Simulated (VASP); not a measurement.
Input of a VASP 6.6.1 run:

Contents of POSCAR:

```
RuICl
1.0
    3.7199239967      0.0000000000      0.0000000000
   -1.8599619984      3.2215486813      0.0000000000
    0.0000000000      0.0000000000     30.7022789632
Ru Cl I
1 1 1
Direct
    0.3333333333      0.6666666667      0.2885638694
    0.6666666667      0.3333333333      0.3461695713
    0.6666666667      0.3333333333      0.2446801049
```

The input INCAR.step1:

```
SYSTEM = RuICl
ALGO = Normal ; DIPOL = 0.5 0.5 0.293
EDIFF = 1E-5 ; EDIFFG = -0.005
ENCUT = 550 ; GGA = PE
GGA_COMPAT = .False. ; IBRION = 2
IDIPOL = 3 ; ISIF = 3
ISMEAR = -1 ; LASPH = .True.
LATTICE_CONSTRAINTS = .TRUE. .TRUE. .FALSE. ; LCHARG = .False.
LDIPOL = .True. ; LREAL = .False.
LWAVE = .True. ; NELM = 120
NELMDL = -8 ; NELMIN = 4
NSW = 100 ; PREC = Accurate
SIGMA = 0.02
```

Contents of INCAR.step2:

```
SYSTEM = RuICl
ALGO = Normal ; DIPOL = 0.5 0.5 0.293
EDIFF = 1E-7 ; EDIFFG = -0.005
ENCUT = 550 ; GGA_COMPAT = .False.
IBRION = 2 ; IDIPOL = 3
ISIF = 3 ; ISMEAR = -1
ISTART = 1 ; LASPH = .True.
LATTICE_CONSTRAINTS = .TRUE. .TRUE. .FALSE. ; LCHARG = .False.
LDIPOL = .True. ; LMIXTAU = .True.
LREAL = .False. ; LWAVE = .False.
METAGGA = R2SCAN ; NELM = 120
NELMIN = 4 ; NSW = 80
PREC = Accurate ; SIGMA = 0.02
```

KPOINTS

```
k-points
0
Gamma
  12 12 1
  0 0 0
```

Potentials or basis: VASP PAW PBE potentials, release 64 (Ru_pv, Cl, I).

The run is started by

```console
$ cat potpaw_PBE.64/Ru_pv/POTCAR potpaw_PBE.64/Cl/POTCAR potpaw_PBE.64/I/POTCAR > POTCAR
$ cp INCAR.step1 INCAR
$ mpirun -np 1 vasp_std > vasp.out
$ cp INCAR.step2 INCAR
$ mpirun -np 1 vasp_std > vasp.out
```

Estimate the band gap on the k mesh.

0.87 eV (least direct gap 0.99 eV).

What does it give for the relaxed cell?

a = 3.694 Å, b = 3.694 Å, c = 30.702 Å, α = 90.00°, β = 90.00°, γ = 120.00°.

Predict the space group after relaxing (to 0.1 Å).

P3m1 (No. 156).

Final structure:
```
Ru Cl I
1.0
     3.69444    0.00000    0.00000
    -1.84722    3.19948    0.00000
     0.00000    0.00000   30.70228
Ru Cl I
1 1 1
Direct
  0.33333 0.66667 0.28865
  0.66667 0.33333 0.34604
  0.66667 0.33333 0.24473
```

Caveat: the relaxation moved the vacuum too, so the length across it says nothing of the material; spin-orbit coupling is left out, which moves the levels of the heavy elements.

The r2SCAN cell relaxation behind this (3 atoms in its input) took 55 min of wall time on one MPI rank of Intel Xeon 6975P-C (Granite Rapids). The host was shared, so the time is rough.
